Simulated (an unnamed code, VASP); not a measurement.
## Two plane-wave programs on TePb

```
Pb Te
1.0
     0.00000    3.26784    3.23516
     3.26784    0.00000    3.23516
     3.26784    3.26784    0.00000
Pb Te
1 1
Direct
  0.00000 0.00000 0.00000
  0.50000 0.50000 0.50000
```

Change from the starting cell: uniaxial_z strain -1.0%.

Alike in both runs: task single point; functional r2SCAN; k mesh 8 × 8 × 8; occupations fermi-dirac, width 0.02 eV; non-collinear spin, spin-orbit coupling.

```csv
,VASP,unnamed code
version,VASP 6.6.1,unnamed code
potentials or method,"VASP PAW PBE potentials, release 64 (Pb_d, Te)","plane waves, PAW"
plane-wave cutoff (eV),520,500
valence electrons in the cell,20,30
```

|  | VASP | unnamed code | unnamed code less VASP |
| --- | --- | --- | --- |
| pressure (GPa) | 0.3 | 0.2 | -0.09 |
| traceless stress, the component that is largest in VASP (GPa) | 0.73 | 0.71 | -0.017 |

VASP's potentials were made for PBE, not for r2SCAN. VASP's potentials hold 20 valence electrons a cell and the unnamed code's 30, so a difference there can come from the potentials and not from the codes.

Time and hardware:

- unnamed code: 26 s of wall time on 1 NVIDIA H100 GPU, with 2 threads of an AMD EPYC 7R13 (Zen 3).

Each time is that of a single run on a shared host, so it is rough. A time includes anything else that the run computed. The unnamed code was a development build.
